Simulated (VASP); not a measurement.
Runs of VASP 6.6.1 on CdTe. The structure is cubic, space group F-43m (No. 216). Conventional cell: a = 6.560 Å, b = 6.560 Å, c = 6.560 Å, α = 90.00°, β = 90.00°, γ = 90.00°. Cd (site symmetry -43m) has 4 Te at 2.84 Å within 3.7 Å. Te (site symmetry -43m) has 4 Cd at 2.84 Å within 3.7 Å. 

```tsv
task	level	potentials or basis	k mesh	cutoff (eV)	GW scheme	GW iterations	cutoff of the response function	frequency points	empty bands	gap on the mesh (eV)	pressure (GPa)
single point	PBEsol	VASP PAW PBE potentials, release 64 (Cd, Te)	2 × 2 × 2	500	-	-	-	-	-	0.42	2.4
single point	LDA	VASP PAW LDA potentials, release 64 (Cd, Te)	4 × 4 × 4	500	-	-	-	-	-	0.42	-2.3
single point	r2SCAN	VASP PAW PBE potentials, release 64 (Cd, Te)	4 × 4 × 4	550	-	-	-	-	-	(a)	0.2
single point	PBE	VASP PAW PBE potentials, release 64 (Cd, Te)	6 × 6 × 6	500	-	-	-	-	-	0.66	1.1
single point	PBE	VASP PAW PBE potentials, release 64 (Cd, Te)	8 × 8 × 8	500	-	-	-	-	-	0.66	1.1
```

Alike in all rows: no spin polarisation; cell as given; smearing gaussian 0.01 eV.

Problem. Fill in the values left out.

Solution. (a) 1.15.

Caveats: some runs use coarse meshes; spin-orbit coupling is left out, which moves the levels of the heavy elements; the PAW data sets were made with another functional, which shifts forces and pressure a little (some runs).

A k mesh can miss the band edges, and the runs leave out spin-orbit coupling on Cd, Te.

Wall-clock times with 2 atoms in the input: PBEsol single point, 14 s; LDA single point, 14 s; PBE single point (2 runs), 33 to 48 s each; r2SCAN single point, 89 s. They ran on one MPI rank of Intel Xeon 8259CL. Launch command: `mpirun -np 1 vasp_std > vasp.out`. This isn't a like-for-like benchmark. The hosts were shared with other jobs, which can slow a run.
